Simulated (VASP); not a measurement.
Set up this calculation in VASP 6.6.1, as the native input.

* Task: single point
* Functional: PBEsol
* Potentials or basis: VASP PAW PBE potentials, release 64 (Re)
* Cutoff: 500 eV
* k mesh: 20 × 20 × 20
* Occupations: gaussian, width 0.15 eV
* Spin: no spin polarisation
* Dipole correction: no
* Second try: not_converged
* Further INCAR settings: ALGO = All; EDIFF = 1e-06; NBANDS = 10

The structure of Re lies in POSCAR:

```
Re
1.0
    0.0000000000      1.9552500000      1.9750000000
    1.9750000000      0.0000000000      1.9750000000
    1.9750000000      1.9552500000      0.0000000000
Re
1
Direct
    0.0000000000      0.0000000000      0.0000000000
```

This cell differs from its parent crystal: strain -0.0100 x Voigt [0, 1, 0, 0, 0, 0].

The input as run:

INCAR

```
PREC = Accurate
ENCUT = 500
EDIFF = 1E-6
ISMEAR = 0
SIGMA = 0.15
LREAL = F
LASPH = T
NELM = 300
ALGO = All
ISIF = 2
LWAVE = F
LCHARG = F
GGA = PS
NBANDS = 10
GGA_COMPAT = F
ISEARCH = 1
KPAR = 4
```

KPOINTS

```
Automatic mesh
0
Gamma
  20 20 20
```

Potentials or basis: VASP PAW PBE potentials, release 64 (Re).

Launch:

```console
$ cat potpaw_PBE.64/Re/POTCAR > POTCAR
$ mpirun -np 4 vasp_std > vasp.out
```

Results of the run:

```json
{
  "Pressure": "-15.8 GPa",
  "Band gap on the k mesh": "zero (an odd number of electrons rules out a gap without spin polarisation)"
}
```

Caveat: the cell differs from its parent crystal (strain -0.0100 x Voigt [0, 1, 0, 0, 0, 0]); the cell stands under tension; the PAW data sets were made with another functional, which shifts forces and pressure a little; spin-orbit coupling is left out, which moves the levels of the heavy elements.

It took 21 s on 4 MPI ranks on Intel(R) Xeon(R) Platinum 8375C CPU @ 2.90GHz (Ice Lake), on a shared host, peak memory 0.28 GiB a rank.
